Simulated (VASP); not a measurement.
Write the native input for VASP 6.6.1 that does the following.

| Quantity | Value |
| --- | --- |
| Task | single point |
| Functional | PBE |
| Potentials or basis | VASP PAW PBE potentials, release 64 (W_sv, F) |
| Cutoff | 600 eV |
| k mesh | 6 × 6 × 4 |
| Occupations | gaussian, width 0.2 eV |
| Spin | no spin polarisation |
| Dipole correction | no |
| Further INCAR settings | ALGO = Normal; EDIFF = 1e-06; NBANDS = 26 |

The structure of WF3 lies in POSCAR:

```
WF3
1.0
    2.0872961055     -3.2010147874     -0.0236003448
    2.0872961055      3.2010147874     -0.0236003448
   -0.0867069012      0.0000000000      4.0589501307
W F
1 3
Direct
    0.5711959777      0.5711959777      1.0250634975
    0.8955898034      0.2467895602      0.0250309377
    0.2467895602      0.8955898034      0.0250309377
    0.5711971387      0.5711971387      0.5250302671
```

The cell was generated, and may not be a known phase.

The input as run:

INCAR

```
SYSTEM = WF3
ALGO = Normal
EDIFF = 1E-6
ENCUT = 600
GGA = PE
GGA_COMPAT = .FALSE.
ISIF = 2
ISMEAR = 0
LASPH = .TRUE.
LCHARG = .TRUE.
LELF = .TRUE.
LREAL = .FALSE.
LVHAR = .TRUE.
LWAVE = .FALSE.
NBANDS = 26
NELM = 120
PREC = Accurate
SIGMA = 0.2
```

KPOINTS

```
k-points
0
G
  6 6 4
  0 0 0
```

Potentials or basis: VASP PAW PBE potentials, release 64 (W_sv, F).

Command:

```sh
$ cat potpaw_PBE.64/W_sv/POTCAR potpaw_PBE.64/F/POTCAR > POTCAR
$ mpirun -np 1 vasp_std > vasp.out
```

It gave:

* Pressure: 0.6 GPa
* Largest force: 0.111 eV/Å
* Band gap on the k mesh: zero (an odd number of electrons rules out a gap without spin polarisation)

Caveat: the k points lie up to 0.39 Å⁻¹ apart, too coarse for converged energies and pressures of a metal; spin-orbit coupling is left out, which moves the levels of the heavy elements; an odd number of electrons without spin polarisation forces a metal; a magnetic or distorted state may lie lower.

Wall time 38 s on 1 thread of Intel Xeon 8481C, with other jobs on the host, peak memory 0.22 GiB.
